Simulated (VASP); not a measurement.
# Al16SiH4 in VASP: further runs, part 2 of 2

VASP 6.6.1. Earlier steps stand in the parts before.

## 3. Single point, PBE+D3(BJ)

INCAR reads:

```
SYSTEM = Al16SiH4
ALGO     = Normal         ! electronic algorithm
EDIFF    = 1E-6           ! SCF threshold, eV
ENCUT    = 400            ! plane-wave cutoff, eV
GGA      = PE             ! functional
GGA_COMPAT= .FALSE.      
ISIF     = 2              ! what is computed and relaxed
ISMEAR   = 0              ! smearing method
IVDW     = 12             ! dispersion correction
LASPH    = .TRUE.         ! aspherical terms in the spheres
LCHARG   = .FALSE.        ! write CHGCAR
LREAL    = .FALSE.        ! projectors in reciprocal space
LWAVE    = .FALSE.        ! write WAVECAR
NBANDS   = 44             ! bands
NELM     = 120            ! most SCF steps
NELMDL   = -8           
PREC     = Accurate       ! precision mode
SIGMA    = 0.1            ! smearing width, eV
```

KPOINTS reads:

```
k-points
0
G
  3 3 1
  0 0 0
```

POSCAR reads:

```
Al16SiH4
1.0
    5.7275650000      0.0000000000      0.0000000000
    2.8637820000      4.9602170000      0.0000000000
    0.0000000000      0.0000000000     20.0148060000
Al Si H
16 1 4
Direct
    0.0000000000      0.0000000000      0.0499630124
    0.5000000873      0.0000000000      0.0499630124
   -0.0000000504      0.5000001008      0.0499630124
    0.5000000369      0.5000001008      0.0499630124
    0.1669220772      0.1669439059      0.1672107639
    0.6670826889      0.1664580400      0.1672332472
    0.1664275769      0.6671772626      0.1672367946
    0.6671092620      0.6671175878      0.1672353956
   -0.1652623883      0.3333487224      0.2860376463
    0.3332859231      0.3333243284      0.2860495375
   -0.1662695852      0.8338375115      0.2861126908
    0.3332770636      0.8348281940      0.2860367470
    0.0005784213      0.0006973485      0.4036381867
    0.5007586355      0.0006447299      0.4037021393
    0.0005740521      0.5008635711      0.4036580220
    0.5006807534      0.5007980498      0.4015659707
    0.4853191308      0.4821694293      0.5899570548
    0.2025906790      0.6477779097      0.5652744273
    0.6013285576      0.1994406696      0.5653653101
    0.6508564567      0.5981409684      0.5644363977
    0.4866329798      0.4834578810      0.6646447635
```

Potentials or basis: VASP PAW PBE potentials, release 64 (Al, Si, H).

Launch:

```console
$ cat potpaw_PBE.64/Al/POTCAR potpaw_PBE.64/Si/POTCAR potpaw_PBE.64/H/POTCAR > POTCAR
$ mpirun -np 1 vasp_std > vasp.out
```

OUTCAR:

```text
SYSTEM = Al16SiH4
   EDIFF = 1E-6
   ENCUT = 400
   GGA = PE
   ISIF = 2
   ISMEAR = 0
   IVDW = 12
   LASPH = .TRUE.
   LREAL = .FALSE.
   NELM = 120
   NELMDL = -8
   PREC = Accurate
 IVDW          = 12

 ion  position               nearest neighbor table
   1  0.000  0.000  0.050-   2 2.86   3 2.86   4 2.86   4 2.86   3 2.86   2 2.86   7 2.87   6 2.87
                             5 2.87
   2  0.500  0.000  0.050-   1 2.86   3 2.86   4 2.86   4 2.86   1 2.86   3 2.86   8 2.87   5 2.87
                             6 2.87
   3  1.000  0.500  0.050-   4 2.86   2 2.86   1 2.86   1 2.86   4 2.86   2 2.86   8 2.87   5 2.87
                             7 2.87
   4  0.500  0.500  0.050-   3 2.86   2 2.86   1 2.86   1 2.86   2 2.86   3 2.86   6 2.87   7 2.87
                             8 2.87
   5  0.167  0.167  0.167-   6 2.86   7 2.86   8 2.86   8 2.86   7 2.86   6 2.86   3 2.87   2 2.87
                             1 2.87  12 2.89   9 2.89  10 2.90
   6  0.667  0.166  0.167-   7 2.86   8 2.86   5 2.86   5 2.86   8 2.87   7 2.87   1 2.87   2 2.87
                             4 2.87  11 2.90  10 2.90   9 2.90
   7  0.166  0.667  0.167-   6 2.86   8 2.86   5 2.86   5 2.86   8 2.87   6 2.87   1 2.87   4 2.87
                             3 2.87  11 2.90  10 2.90  12 2.90
   8  0.667  0.667  0.167-   6 2.86   7 2.86   5 2.86   5 2.86   7 2.87   6 2.87   2 2.87   3 2.87
                             4 2.87   9 2.90  11 2.90  12 2.90
[... 445 lines left out ...]
     40       5.0098      0.00000
 [bands above 40 left out]

------------------------ aborting loop because EDIFF is reached ----------------------------------------

 Edisp (eV)   -4.31786

 E8    (eV) :    -1.9484

  FORCE on cell =-STRESS in cart. coord.  units (eV):
  Direction    XX          YY          ZZ          XY          YZ          ZX
  --------------------------------------------------------------------------------------
  -------------------------------------------------------------------------------------
  Total     -12.09833   -12.06021    -0.43986    -0.02931    -0.02633    -0.03999
  in kB     -34.08898   -33.98157    -1.23939    -0.08259    -0.07418    -0.11267
  external pressure =      -23.10 kB  Pullay stress =        0.00 kB

 VOLUME and BASIS-vectors are now :
 -----------------------------------------------------------------------------
  energy-cutoff  :      400.00
  volume of cell :      568.62
      direct lattice vectors                 reciprocal lattice vectors
     5.727565000  0.000000000  0.000000000     0.174594265 -0.100802024  0.000000000
     2.863782000  4.960217000  0.000000000     0.000000000  0.201604083  0.000000000
     0.000000000  0.000000000 20.014806000     0.000000000  0.000000000  0.049963012

 POSITION                                       TOTAL-FORCE (eV/Angst)
 -----------------------------------------------------------------------------------
      0.00000      0.00000      1.00000         0.000847      0.000617      0.004917
      2.86378      0.00000      1.00000         0.000857      0.000730      0.004345
      7.15946      2.48011      1.00000         0.000938      0.000417      0.004409
      4.29567      2.48011      1.00000         0.000965      0.000538     -0.003520
      1.43415      0.82808      3.34669         0.000151     -0.000062      0.000122
      4.29746      0.82567      3.34714         0.000047     -0.001420      0.000410
[... 13 lines left out ...]
      5.44077      2.96691     11.29708        -0.005185     -0.003120     -0.000426
      4.17174      2.39806     13.30274         0.000443      0.000018     -0.004584
 -----------------------------------------------------------------------------------
    total drift:                                0.000066      0.000223     -0.000514

  FREE ENERGIE OF THE ION-ELECTRON SYSTEM (eV)
  ---------------------------------------------------
  free  energy   TOTEN  =       -80.4854425468 eV

  energy  without entropy=      -80.4276867810  energy(sigma->0) =      -80.45656466
```

OSZICAR:

```text
N       E                     dE             d eps       ncg     rms          rms(c)
DAV:   1     0.108527521030E+03    0.10853E+03   -0.15676E+04   440   0.774E+02
DAV:   2    -0.685904352887E+02   -0.17712E+03   -0.16976E+03   548   0.141E+02
DAV:   3    -0.790193576477E+02   -0.10429E+02   -0.10116E+02   552   0.327E+01
[... 15 lines left out ...]
DAV:  19    -0.761675028364E+02   -0.26547E-03   -0.61768E-05   504   0.250E-02    0.732E-03
DAV:  20    -0.761675581874E+02   -0.55351E-04   -0.16350E-05   544   0.116E-02    0.439E-03
DAV:  21    -0.761675827883E+02   -0.24601E-04   -0.54159E-06   516   0.620E-03    0.295E-03
DAV:  22    -0.761675863618E+02   -0.35735E-05   -0.84716E-07   440   0.271E-03    0.134E-03
DAV:  23    -0.761675872257E+02   -0.86386E-06   -0.29597E-07   364   0.165E-03
   1 F= -.80485443E+02 E0= -.80456565E+02  d E =-.577558E-01
```

Run time: 3.1 min. Hardware: 1 thread of Intel Xeon 8481C, shared host; peak memory 0.55 GiB.

What came out:

| Quantity | Value |
| --- | --- |
| Free energy | -80.4854 eV |
| Largest force | 0.006 eV/Å |
| Band gap on the k mesh | zero (bands 28 and 29 overlap by 0.51 eV) |
| Dispersion energy per atom | -0.206 eV |

Forces in eV/Å, atoms in the order of the input:
```
Al   0.001  0.001  0.005
Al   0.001  0.001  0.004
Al   0.001  0.000  0.004
Al   0.001  0.001 -0.004
Al   0.000  0.000  0.000
Al   0.000 -0.001  0.000
Al  -0.001  0.001  0.000
Al   0.001  0.001  0.000
Al   0.002 -0.001 -0.004
Al  -0.002 -0.002 -0.005
Al   0.000  0.000 -0.002
Al   0.000  0.002 -0.005
Al  -0.001  0.000  0.001
Al   0.001  0.000  0.001
Al   0.001  0.001  0.001
Al   0.000  0.000  0.001
Si  -0.001 -0.001  0.001
H    0.003 -0.003  0.002
H   -0.001  0.004  0.002
H   -0.005 -0.003  0.000
H    0.000  0.000 -0.005
```

Caveat: the k points lie up to 0.42 Å⁻¹ apart, too coarse for converged energies and pressures of a metal; there is no dipole correction, which matters where the two faces differ.
